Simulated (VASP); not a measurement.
# SiF7 (Fm-3m) in VASP: single point with PBE

Aim: the single point of SiF7 with PBE.

Program: VASP 6.6.1. These are calculated values, not measurements. Logs are shortened: lines on timing, memory, paths and dates and some standing lists are left out, and cuts for length are marked.

## 1. The cell of the first run

It takes space group Fm-3m (No. 225, cubic). The conventional cell has a = 6.626 Å, b = 6.626 Å, c = 6.626 Å, α = 90.00°, β = 90.00°, γ = 90.00°. Si (site symmetry m-3m) has 12 F at 2.34 Å within 3.1 Å. Within 3.1 Å of F (site symmetry m-3m) lie 12 F at 2.34 Å. F (site symmetry mmm) has 2 Si at 2.34 Å and 10 F at 2.34 Å within 3.1 Å.

The cell was generated, and may not be a known phase.

## 2. Single point, PBE

The input, INCAR:

```
PREC     = Accurate       # precision mode
ENCUT    = 600            # plane-wave cutoff, eV
EDIFF    = 1E-6           # SCF threshold, eV
ISMEAR   = 0              # smearing method
SIGMA    = 0.2            # smearing width, eV
LREAL    = False          # projectors in reciprocal space
LASPH    = True           # aspherical terms in the spheres
NELM     = 120            # most SCF steps
ALGO     = Normal         # electronic algorithm
ISIF     = 2              # what is computed and relaxed
LWAVE    = False          # write WAVECAR
LCHARG   = True           # write CHGCAR
GGA      = PE             # functional
LELF     = True           # ELF
LVHAR    = True         
NBANDS   = 36             # bands
GGA_COMPAT= False
```

The input, KPOINTS:

```
regular mesh
0
Gamma
  4 4 4
```

The input, POSCAR:

```
SiF7
1.0
    0.0000000000      3.3130667004      3.3130667004
    3.3130667004      0.0000000000      3.3130667004
    3.3130667004      3.3130667004      0.0000000000
Si F
1 7
Direct
    0.0000000000      0.0000000000      0.0000000000
    0.5000000000      0.5000000000      0.5000000000
    0.5000000000      0.0000000000      0.0000000000
    0.5000000000      0.0000000000      0.5000000000
    0.0000000000      0.5000000000      0.5000000000
    0.0000000000      0.5000000000      0.0000000000
    0.5000000000      0.5000000000      0.0000000000
    0.0000000000      0.0000000000      0.5000000000
```

Potentials or basis: VASP PAW PBE potentials, release 64 (Si, F).

The run is started by

```console
$ cat potpaw_PBE.64/Si/POTCAR potpaw_PBE.64/F/POTCAR > POTCAR
$ mpirun -np 1 vasp_std > vasp.out
```

OUTCAR:

```text
PREC = Accurate
   ENCUT = 600
   EDIFF = 1E-6
   ISMEAR = 0
   LREAL = False
   LASPH = True
   NELM = 120
   ISIF = 2
   GGA = PE

 ion  position               nearest neighbor table
   1  0.000  0.000  0.000-   3 2.34   6 2.34   8 2.34   4 2.34   5 2.34   8 2.34   5 2.34   6 2.34
                             7 2.34   3 2.34   4 2.34   7 2.34
   2  0.500  0.500  0.500-
   3  0.500  0.000  0.000-   1 2.34   1 2.34
   4  0.500  0.000  0.500-   1 2.34   1 2.34
   5  0.000  0.500  0.500-   1 2.34   1 2.34
   6  0.000  0.500  0.000-   1 2.34   1 2.34
   7  0.500  0.500  0.000-   1 2.34   1 2.34
   8  0.000  0.000  0.500-   1 2.34   1 2.34

  LATTYP: Found a face centered cubic cell.
 ALAT       =     6.6261334008

  Lattice vectors:

 A1 = (   0.0000000000,   3.3130667004,   3.3130667004)
 A2 = (   3.3130667004,   0.0000000000,   3.3130667004)
 A3 = (   3.3130667004,   3.3130667004,   0.0000000000)

Analysis of symmetry for initial positions (statically):
=====================================================================
 Subroutine PRICEL returns:
 Original cell was already a primitive cell.

 Routine SETGRP: Setting up the symmetry group for a
 face centered cubic supercell.

 Subroutine GETGRP returns: Found 48 space group operations
 (whereof 48 operations were pure point group operations)
 out of a pool of 48 trial point group operations.

The static configuration has the point symmetry O_h .

Analysis of symmetry for dynamics (positions and initial velocities):
=====================================================================
 Subroutine PRICEL returns:
 Original cell was already a primitive cell.

 Routine SETGRP: Setting up the symmetry group for a
 face centered cubic supercell.

 Subroutine GETGRP returns: Found 48 space group operations
 (whereof 48 operations were pure point group operations)
 out of a pool of 48 trial point group operations.

The dynamic configuration has the point symmetry O_h .

 Subroutine INISYM returns: Found 48 space group operations
 (whereof 48 operations are pure point group operations),
 and found     1 'primitive' translations

----------------------------------------------------------------------------------------

[... 89 lines left out ...]
   EDIFFG = 0.1E-04   stopping-criterion for IOM
   NSW    =      0    number of steps for IOM
   IBRION =     -1    ionic relax: 0-MD 1-quasi-New 2-CG
   NFREE  =      0    steps in history (QN), initial steepest desc. (CG)
   ISIF   =      2    stress and relaxation
   ISYM   =      2    0-nonsym 1-usesym 2-fastsym
   POTIM  = 0.5000    time-step for ionic-motion
   TEBEG  =    0.0;   TEEND  =   0.0 temperature during run
   PSTRESS=    0.0 pullay stress
   NELECT =      53.0000    total number of electrons
   NUPDOWN=      -1.0000    fix difference up-down
   EMIN   =  10.00;   EMAX   =-10.00  energy-range for DOS
   EFERMI =   0.00;   METHOD = LEGACY
   ISMEAR =     0;   SIGMA  =   0.20  broadening in eV -4-tet -1-fermi 0-gaus
   EFERMI_NEDOS =   21; number of points for ismear=-14 and -15
   IALGO  =     38    algorithm
   IMIX   =      4    mixing-type and parameters
     AMIX     =   0.40;   BMIX     =  1.00
     AMIX_MAG =   1.60;   BMIX_MAG =  1.00
  volume/ion in A,a.u.               =       9.09        61.35
  Fermi-wavevector in a.u.,A,eV,Ry     =   1.473194  2.783933 29.528732  2.170301
  Thomas-Fermi vector in A             =   2.588117
   LORBIT       =      0    0 simple, 1 ext, 2 COOP (PROOUT), +10 PAW based schemes
   GGA     = PE    functional components
   LHFCALC =     F    Hartree Fock is set to
   AEXX    =    0.0000 exact exchange contribution
   IVDW    =     0    specifies the selected vdW correction
   LEPSILON=     F    determine dielectric tensor
   LRPA    =     F    only Hartree local field effects (RPA)
 non-spin polarized calculation
 Gauss-broadening in eV      SIGMA  =   0.20
  energy-cutoff  :      600.00
  volume of cell :       72.73
 maximum number of plane-waves:      2452
 NGX is ok and might be reduce to    40

 number of electron      53.0000005 magnetization

 Free energy of the ion-electron system (eV)
  ---------------------------------------------------
  ext. energy  EPLUGINS =         0.00000000
  ---------------------------------------------------
  free energy    TOTEN  =       -19.26959265 eV

  energy without entropy =      -19.02962295  energy(sigma->0) =      -19.14960780

 E-fermi :   0.8545     XC(G=0): -11.2502

 val. band max:        0.8240943094   @ k =   0.2500   0.2500   0.0000
 cond. band min:       0.9046062163   @ k =   0.5000   0.5000   0.0000
 fundamental gap:      0.0805119068
 Fermi energy:         0.8544861570

 k-point     1 :       0.0000    0.0000    0.0000
  band No.  band energies     occupation
      1     -21.8486      2.00000
      2     -19.8871      2.00000
      3     -19.8871      2.00000
      4     -19.8871      2.00000
      5     -19.2341      2.00000
      6     -19.2040      2.00000
[... 301 lines left out ...]
     35      17.7171      0.00000
     36      17.7171      0.00000

------------------------ aborting loop because EDIFF is reached ----------------------------------------

  FORCE on cell =-STRESS in cart. coord.  units (eV):
  Direction    XX          YY          ZZ          XY          YZ          ZX
  --------------------------------------------------------------------------------------
  -------------------------------------------------------------------------------------
  Total       -0.2265288     -0.2265288     -0.2265288      0.0000000     -0.0000000      0.0000000
  in kB       -4.9901476     -4.9901476     -4.9901476      0.0000000     -0.0000000      0.0000000
  external PRESSURE =      -4.9901476 kB  Pullay stress =       0.0000000 kB

 VOLUME and BASIS-vectors are now :
 -----------------------------------------------------------------------------
  energy-cutoff  :      600.00
  volume of cell :       72.73
      direct lattice vectors                 reciprocal lattice vectors
     0.000000000  3.313066700  3.313066700    -0.150917577  0.150917577  0.150917577
     3.313066700  0.000000000  3.313066700     0.150917577 -0.150917577  0.150917577
     3.313066700  3.313066700  0.000000000     0.150917577  0.150917577 -0.150917577

 POSITION                                       TOTAL-FORCE (eV/Angst)
 -----------------------------------------------------------------------------------
      0.00000      0.00000      0.00000         0.000000      0.000000      0.000000
      3.31307      3.31307      3.31307        -0.000000      0.000000      0.000000
      0.00000      1.65653      1.65653         0.000000     -0.000000      0.000000
      1.65653      3.31307      1.65653         0.000000     -0.000000     -0.000000
      3.31307      1.65653      1.65653         0.000000      0.000000      0.000000
      1.65653      0.00000      1.65653         0.000000     -0.000000      0.000000
      1.65653      1.65653      3.31307        -0.000000      0.000000     -0.000000
      1.65653      1.65653      0.00000         0.000000     -0.000000     -0.000000
 -----------------------------------------------------------------------------------
    total drift:                                0.000000     -0.000000      0.000000

  FREE ENERGIE OF THE ION-ELECTRON SYSTEM (eV)
  ---------------------------------------------------
  free  energy   TOTEN  =       -19.2695926476 eV

  energy  without entropy=      -19.0296229508  energy(sigma->0) =      -19.14960780
```

OSZICAR:

```text
N       E                     dE             d eps       ncg     rms          rms(c)
DAV:   1     0.335714297014E+03    0.33571E+03   -0.34807E+04   584   0.162E+03
DAV:   2    -0.875165487509E+01   -0.34447E+03   -0.33311E+03   684   0.360E+02
DAV:   3    -0.231028458191E+02   -0.14351E+02   -0.14167E+02   640   0.689E+01
DAV:   4    -0.231978241337E+02   -0.94978E-01   -0.94932E-01   648   0.641E+00
DAV:   5    -0.231983375813E+02   -0.51345E-03   -0.51343E-03   612   0.492E-01    0.106E+01
DAV:   6    -0.213890337857E+02    0.18093E+01   -0.28636E+01   620   0.227E+01    0.119E+01
DAV:   7    -0.201277397970E+02    0.12613E+01   -0.29847E+00   684   0.183E+01    0.126E+01
DAV:   8    -0.196672286955E+02    0.46051E+00   -0.12784E+01   688   0.757E+00    0.690E+00
DAV:   9    -0.194304173748E+02    0.23681E+00   -0.79837E-01   628   0.793E+00    0.662E+00
DAV:  10    -0.194124656167E+02    0.17952E-01   -0.26304E+00   668   0.440E+00    0.489E+00
DAV:  11    -0.192776820563E+02    0.13478E+00   -0.96344E-02   648   0.219E+00    0.139E+00
DAV:  12    -0.192698423401E+02    0.78397E-02   -0.30063E-02   632   0.973E-01    0.351E-01
DAV:  13    -0.192732003870E+02   -0.33580E-02   -0.11957E-02   644   0.521E-01    0.876E-01
DAV:  14    -0.192697418722E+02    0.34585E-02   -0.80820E-03   708   0.447E-01    0.209E-01
DAV:  15    -0.192695964428E+02    0.14543E-03   -0.45383E-04   636   0.120E-01    0.322E-02
DAV:  16    -0.192696012211E+02   -0.47783E-05   -0.54027E-05   624   0.359E-02    0.423E-02
DAV:  17    -0.192695933273E+02    0.78938E-05   -0.43769E-06   404   0.127E-02    0.164E-02
DAV:  18    -0.192695926476E+02    0.67964E-06   -0.19122E-06   464   0.817E-03
   1 F= -.19269593E+02 E0= -.19149608E+02  d E =-.239970E+00
```

stdout:

```text
POSCAR found type information on POSCAR SiF
 POSCAR found :  2 types and       8 ions
 scaLAPACK will be used
 LDA part: xc-table for (Slater+PW92), standard interpolation
 POSCAR, INCAR and KPOINTS ok, starting setup
 FFT: planning ... GRIDC
 FFT: planning ... GRID_SOFT
 FFT: planning ... GRID
 WAVECAR not read
 entering main loop
```

Wall time 38 s (1 thread of Intel Xeon 8481C, shared host); peak memory 0.23 GiB.

Results:

```
Free energy            : -19.2696 eV
Pressure               : -0.5 GPa
Band gap on the k mesh : zero (an odd number of electrons rules out a gap without spin polarisation)
```

Levels at points of the mesh, in eV from the Fermi level:
| k point | band 23 | band 24 | band 25 | band 26 | band 27 | band 28 | band 29 | band 30 | band 31 | band 32 |
| --- | --- | --- | --- | --- | --- | --- | --- | --- | --- | --- |
| (0.00, 0.00, 0.00) | -0.18 | -0.18 | 0.07 | 0.07 | 0.41 | 0.41 | 0.41 | 8.09 | 8.09 | 8.09 |
| (0.50, 0.00, 0.00) | -0.60 | -0.53 | -0.12 | -0.12 | 0.26 | 0.26 | 0.57 | 4.70 | 7.25 | 7.25 |
| (0.50, 0.50, 0.00) | -0.41 | -0.41 | -0.23 | -0.10 | -0.10 | 0.05 | 1.33 | 4.54 | 6.56 | 6.56 |

Caveat: the k points lie up to 0.41 Å⁻¹ apart, too coarse for converged energies and pressures of a metal; an odd number of electrons without spin polarisation forces a metal; a magnetic or distorted state may lie lower.

The gap in the log of VASP goes by the Fermi energy; the results here count the filled bands.